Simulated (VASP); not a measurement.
# BaZnSbF (P4/nmm) in VASP: single point with PBE

Aim: the single point of BaZnSbF with PBE.

All numbers are computed with VASP 6.6.1; they aren't measurements. Logs are shortened: lines on timing, memory, paths and dates and some standing lists are left out, and cuts for length are marked.

**1. The cell of the first run**

The structure is tetragonal, space group P4/nmm (No. 129). Conventional cell: a = 4.444 Å, b = 4.444 Å, c = 9.792 Å, α = 90.00°, β = 90.00°, γ = 90.00°. Ba (site symmetry 4mm) has 4 F at 2.66 Å and 4 Sb at 3.63 Å within 3.7 Å. Within 3.5 Å of F (site symmetry -4m2) lie 4 Ba at 2.66 Å and 4 F at 3.14 Å. Zn (site symmetry -4m2) has 4 Sb at 2.75 Å and 4 Zn at 3.14 Å within 3.6 Å. Sb (site symmetry 4mm) has 4 Zn at 2.75 Å and 4 Ba at 3.63 Å within 3.7 Å.

**2. Single point, PBE**

Contents of INCAR:

```
ALGO = Normal ; EDIFF = 1E-6
ENCUT = 700 ; GGA = PE
GGA_COMPAT = F ; ISIF = 2
ISMEAR = 1 ; LASPH = T
LCHARG = F ; LREAL = F
LWAVE = F ; NBANDS = 54
NELM = 120 ; PREC = Accurate
SIGMA = 0.012
```

Contents of KPOINTS:

```
k-points
0
Gamma
  6 6 3
```

Contents of POSCAR:

```
BaZnSbF
1.0
    4.4442010000      0.0000000000      0.0000000000
    0.0000000000      4.4442010000      0.0000000000
    0.0000000000      0.0000000000      9.7918010000
Ba F Zn Sb
2 2 2 2
Direct
    0.7500000000      0.7500000000      0.3507900000
    0.2500000000      0.2500000000      0.6492100000
    0.2500000000      0.7500000000      0.5000000000
    0.7500000000      0.2500000000      0.5000000000
    0.2500000000      0.7500000000      0.0000000000
    0.7500000000      0.2500000000      0.0000000000
    0.2500000000      0.2500000000      0.1660400000
    0.7500000000      0.7500000000      0.8339600000
```

Potentials or basis: VASP PAW PBE potentials, release 64 (Ba_sv, F, Zn, Sb_d_GW).

The run is started by

```
cat potpaw_PBE.64/Ba_sv/POTCAR potpaw_PBE.64/F/POTCAR potpaw_PBE.64/Zn/POTCAR potpaw_PBE.64/Sb_d_GW/POTCAR > POTCAR
mpirun -np 1 vasp_std > vasp.out
```

OUTCAR:

```text
EDIFF = 1E-6
   ENCUT = 700
   GGA = PE
   ISIF = 2
   ISMEAR = 1
   LASPH = T
   LREAL = F
   NELM = 120
   PREC = Accurate

 ion  position               nearest neighbor table
   1  0.750  0.750  0.351-   3 2.66   4 2.66   4 2.66   3 2.66   7 3.63   7 3.63   7 3.63   7 3.63
                             2 4.29   2 4.29   2 4.29   2 4.29
   2  0.250  0.250  0.649-   3 2.66   4 2.66   3 2.66   4 2.66   8 3.63   8 3.63   8 3.63   8 3.63
                             1 4.29   1 4.29   1 4.29   1 4.29
   3  0.250  0.750  0.500-   1 2.66   2 2.66   2 2.66   1 2.66
   4  0.750  0.250  0.500-   1 2.66   2 2.66   1 2.66   2 2.66
   5  0.250  0.750  0.000-   7 2.75   8 2.75   7 2.75   8 2.75
   6  0.750  0.250  0.000-   7 2.75   8 2.75   8 2.75   7 2.75
   7  0.250  0.250  0.166-   5 2.75   6 2.75   5 2.75   6 2.75   1 3.63   1 3.63   1 3.63   1 3.63

   8  0.750  0.750  0.834-   5 2.75   6 2.75   6 2.75   5 2.75   2 3.63   2 3.63   2 3.63   2 3.63

  LATTYP: Found a simple tetragonal cell.
 ALAT       =     4.4442010000
 C/A-ratio  =     2.2032759094

  Lattice vectors:

 A1 = (   4.4442010000,   0.0000000000,   0.0000000000)
 A2 = (   0.0000000000,   4.4442010000,   0.0000000000)
 A3 = (   0.0000000000,   0.0000000000,   9.7918010000)

Analysis of symmetry for initial positions (statically):
=====================================================================
 Subroutine PRICEL returns:
 Original cell was already a primitive cell.

 Routine SETGRP: Setting up the symmetry group for a
 simple tetragonal supercell.

 Subroutine GETGRP returns: Found 16 space group operations
 (whereof  4 operations were pure point group operations)
 out of a pool of 16 trial point group operations.

The static configuration has the point symmetry C_2h.
 The point group associated with its full space group is D_4h.

Analysis of symmetry for dynamics (positions and initial velocities):
=====================================================================
 Subroutine PRICEL returns:
 Original cell was already a primitive cell.

 Routine SETGRP: Setting up the symmetry group for a
 simple tetragonal supercell.

 Subroutine GETGRP returns: Found 16 space group operations
 (whereof  4 operations were pure point group operations)
 out of a pool of 16 trial point group operations.

The dynamic configuration has the point symmetry C_2h.
 The point group associated with its full space group is D_4h.

 Subroutine INISYM returns: Found 16 space group operations
 (whereof  4 operations are pure point group operations),
 and found     1 'primitive' translations

----------------------------------------------------------------------------------------

                                     Primitive cell

  volume of cell :     193.3971

  direct lattice vectors                    reciprocal lattice vectors
     4.444201000  0.000000000  0.000000000     0.225012325  0.000000000  0.000000000
     0.000000000  4.444201000  0.000000000     0.000000000  0.225012325  0.000000000
     0.000000000  0.000000000  9.791801000     0.000000000  0.000000000  0.102126258

  length of vectors
     4.444201000  4.444201000  9.791801000     0.225012325  0.225012325  0.102126258

  position of ions in fractional coordinates (direct lattice)
     0.750000000  0.750000000  0.350790000
     0.250000000  0.250000000  0.649210000
     0.250000000  0.750000000  0.500000000
     0.750000000  0.250000000  0.500000000
     0.250000000  0.750000000  0.000000000
     0.750000000  0.250000000  0.000000000
     0.250000000  0.250000000  0.166040000
     0.750000000  0.750000000  0.833960000

  ion indices of the primitive-cell ions
   primitive index   ion index
                 1           1
                 2           2
                 3           3
                 4           4
                 5           5
                 6           6
                 7           7
                 8           8

----------------------------------------------------------------------------------------

 KPOINTS: k-points

Automatic generation of k-mesh.
 Grid dimensions read from file:
 generate k-points for:    6    6    3

 Generating k-lattice:

  Cartesian coordinates                     Fractional coordinates (reciprocal lattice)
     0.037502054  0.000000000  0.000000000     0.166666667  0.000000000  0.000000000
     0.000000000  0.037502054  0.000000000     0.000000000  0.166666667  0.000000000
     0.000000000  0.000000000  0.034042086     0.000000000  0.000000000  0.333333333

  Length of vectors
     0.037502054  0.037502054  0.034042086

  Shift w.r.t. Gamma in fractional coordinates (k-lattice)
     0.000000000  0.000000000  0.000000000

 Subroutine IBZKPT returns following result:
 ===========================================

 Found     20 irreducible k-points:

 Following reciprocal coordinates:
            Coordinates               Weight
  0.000000  0.000000  0.000000      1.000000
  0.166667  0.000000  0.000000      4.000000
  0.333333  0.000000  0.000000      4.000000
  0.500000  0.000000  0.000000      2.000000
  0.166667  0.166667  0.000000      4.000000
  0.333333  0.166667  0.000000      8.000000
[... 12 lines left out ...]
  0.500000  0.333333  0.333333      8.000000
  0.500000  0.500000  0.333333      2.000000
   k-points           NKPTS =     20   k-points in BZ     NKDIM =     20   number of bands    NBANDS=     54
   number of dos      NEDOS =    301   number of ions     NIONS =      8
   total plane-waves  NPLWV = 134400
   dimension x,y,z NGX =    40 NGY =   40 NGZ =   84
   dimension x,y,z NGXF=    80 NGYF=   80 NGZF=  168
   ions per type =               2   2   2   2
   NGX,Y,Z   is equivalent  to a cutoff of  14.96, 14.96, 14.26 a.u.
   NGXF,Y,Z  is equivalent  to a cutoff of  29.93, 29.93, 28.52 a.u.
 SYSTEM =  unknown system
   PREC   = accura    normal or accurate (medium, high low for compatibility)
   ISTART =      0    job   : 0-new  1-cont  2-samecut
   ICHARG =      2    charge: 1-file 2-atom 10-const
   ISPIN  =      1    spin polarized calculation?
   LNONCOLLINEAR =      F non collinear calculations
   LSORBIT =      F    spin-orbit coupling
   LASPH  =      T    aspherical Exc in radial PAW
   ENCUT  =  700.0 eV  51.45 Ry    7.17 a.u.   9.59  9.59 21.12*2*pi/ulx,y,z
   NELM   =    120;   NELMIN=  2; NELMDL= -5     # of ELM steps
   EDIFF  = 0.1E-05   stopping-criterion for ELM
   LREAL  =      F    real-space projection
   EDIFFG = 0.1E-04   stopping-criterion for IOM
   NSW    =      0    number of steps for IOM
   IBRION =     -1    ionic relax: 0-MD 1-quasi-New 2-CG
   NFREE  =      0    steps in history (QN), initial steepest desc. (CG)
   ISIF   =      2    stress and relaxation
   ISYM   =      2    0-nonsym 1-usesym 2-fastsym
   POTIM  = 0.5000    time-step for ionic-motion
   TEBEG  =    0.0;   TEEND  =   0.0 temperature during run
   PSTRESS=    0.0 pullay stress
   NELECT =      88.0000    total number of electrons
   NUPDOWN=      -1.0000    fix difference up-down
   EMIN   =  10.00;   EMAX   =-10.00  energy-range for DOS
   EFERMI =   0.00;   METHOD = LEGACY
   ISMEAR =     1;   SIGMA  =   0.01  broadening in eV -4-tet -1-fermi 0-gaus
   EFERMI_NEDOS =   21; number of points for ismear=-14 and -15
   IALGO  =     38    algorithm
   IMIX   =      4    mixing-type and parameters
     AMIX     =   0.40;   BMIX     =  1.00
     AMIX_MAG =   1.60;   BMIX_MAG =  1.00
  volume/ion in A,a.u.               =      24.17       163.14
  Fermi-wavevector in a.u.,A,eV,Ry     =   1.259174  2.379494 21.572296  1.585519
  Thomas-Fermi vector in A             =   2.392747
   LORBIT       =      0    0 simple, 1 ext, 2 COOP (PROOUT), +10 PAW based schemes
   GGA     = PE    functional components
   LHFCALC =     F    Hartree Fock is set to
   AEXX    =    0.0000 exact exchange contribution
   IVDW    =     0    specifies the selected vdW correction
   LEPSILON=     F    determine dielectric tensor
   LRPA    =     F    only Hartree local field effects (RPA)
 non-spin polarized calculation
 Methfessel and Paxton  Order N= 1 SIGMA  =   0.01
  energy-cutoff  :      700.00
  volume of cell :      193.40
 maximum number of plane-waves:      8186
 NGX is ok and might be reduce to    40

 number of electron      88.0000010 magnetization

 Free energy of the ion-electron system (eV)
  ---------------------------------------------------
  ext. energy  EPLUGINS =         0.00000000
  ---------------------------------------------------
  free energy    TOTEN  =       -32.23378031 eV

  energy without entropy =      -32.23366311  energy(sigma->0) =      -32.23374124

 E-fermi :   3.4435     XC(G=0):  -9.5540

 val. band max:        3.4405165971   @ k =   0.0000   0.0000   0.3333
 cond. band min:       3.4505180359   @ k =   0.0000   0.0000   0.0000
 fundamental gap:      0.0100014388
 Fermi energy:         3.4435384551

 k-point     1 :       0.0000    0.0000    0.0000
  band No.  band energies     occupation
      1     -24.8332      2.00000
      2     -24.8321      2.00000
      3     -24.8262      2.00000
      4     -24.8253      2.00000
      5     -24.8249      2.00000
      6     -24.8249      2.00000
[... 46 lines left out ...]
     53       7.7094      0.00000
     54       8.0277      0.00000

 k-point     2 :       0.1667    0.0000    0.0000
  band No.  band energies     occupation
      1     -24.8325      2.00000
      2     -24.8315      2.00000
      3     -24.8264      2.00000
      4     -24.8259      2.00000
      5     -24.8257      2.00000
      6     -24.8250      2.00000
[... 46 lines left out ...]
     53       7.6683      0.00000
     54       7.7139      0.00000
[... 967 lines left out ...]
     53       8.8022      0.00000
     54       8.8803      0.00000

 k-point    20 :       0.5000    0.5000    0.3333
  band No.  band energies     occupation
      1     -24.8331      2.00000
      2     -24.8331      2.00000
      3     -24.8273      2.00000
      4     -24.8273      2.00000
      5     -24.8265      2.00000
      6     -24.8265      2.00000
[... 46 lines left out ...]
     53       9.3718      0.00000
     54       9.4783      0.00000

------------------------ aborting loop because EDIFF is reached ----------------------------------------

  FORCE on cell =-STRESS in cart. coord.  units (eV):
  Direction    XX          YY          ZZ          XY          YZ          ZX
  --------------------------------------------------------------------------------------
  -------------------------------------------------------------------------------------
  Total        2.1943794      2.1943794      1.8572683      0.0000000     -0.0000000      0.0000000
  in kB       18.1790981     18.1790981     15.3863379      0.0000000     -0.0000000      0.0000000
  external PRESSURE =      17.2481781 kB  Pullay stress =       0.0000000 kB

 VOLUME and BASIS-vectors are now :
 -----------------------------------------------------------------------------
  energy-cutoff  :      700.00
  volume of cell :      193.40
      direct lattice vectors                 reciprocal lattice vectors
     4.444201000  0.000000000  0.000000000     0.225012325  0.000000000  0.000000000
     0.000000000  4.444201000  0.000000000     0.000000000  0.225012325  0.000000000
     0.000000000  0.000000000  9.791801000     0.000000000  0.000000000  0.102126258

 POSITION                                       TOTAL-FORCE (eV/Angst)
 -----------------------------------------------------------------------------------
      3.33315      3.33315      3.43487        -0.000000     -0.000000     -0.232393
      1.11105      1.11105      6.35694        -0.000000     -0.000000      0.232393
      1.11105      3.33315      4.89590        -0.000000     -0.000000     -0.000000
      3.33315      1.11105      4.89590        -0.000000     -0.000000     -0.000000
      1.11105      3.33315      0.00000         0.000000      0.000000     -0.000000
      3.33315      1.11105      0.00000        -0.000000      0.000000      0.000000
      1.11105      1.11105      1.62583        -0.000000     -0.000000      0.089746
      3.33315      3.33315      8.16597         0.000000      0.000000     -0.089746
 -----------------------------------------------------------------------------------
    total drift:                               -0.000000      0.000000     -0.000000

  FREE ENERGIE OF THE ION-ELECTRON SYSTEM (eV)
  ---------------------------------------------------
  free  energy   TOTEN  =       -32.2337803109 eV

  energy  without entropy=      -32.2336631083  energy(sigma->0) =      -32.23374124
```

Wall time 11 min (1 thread of Intel Xeon Platinum 8259CL at 2.50GHz (Skylake/Cascade Lake), shared host); peak memory 0.59 GiB.

What came out:

| Quantity | Value |
| --- | --- |
| Free energy | -32.2338 eV |
| Pressure | 1.7 GPa |
| Largest force | 0.232 eV/Å |
| Band gap on the k mesh | zero (bands 44 and 45 overlap by 0.01 eV) |

Forces on the atoms (eV/Å):
```
Ba   0.000  0.000 -0.232
Ba   0.000  0.000  0.232
F    0.000  0.000  0.000
F    0.000  0.000  0.000
Zn   0.000  0.000  0.000
Zn   0.000  0.000  0.000
Sb   0.000  0.000  0.090
Sb   0.000  0.000 -0.090
```

Caveat: semilocal functionals underestimate gaps, and a narrow one can read as zero; spin-orbit coupling is left out, which moves the levels of the heavy elements.
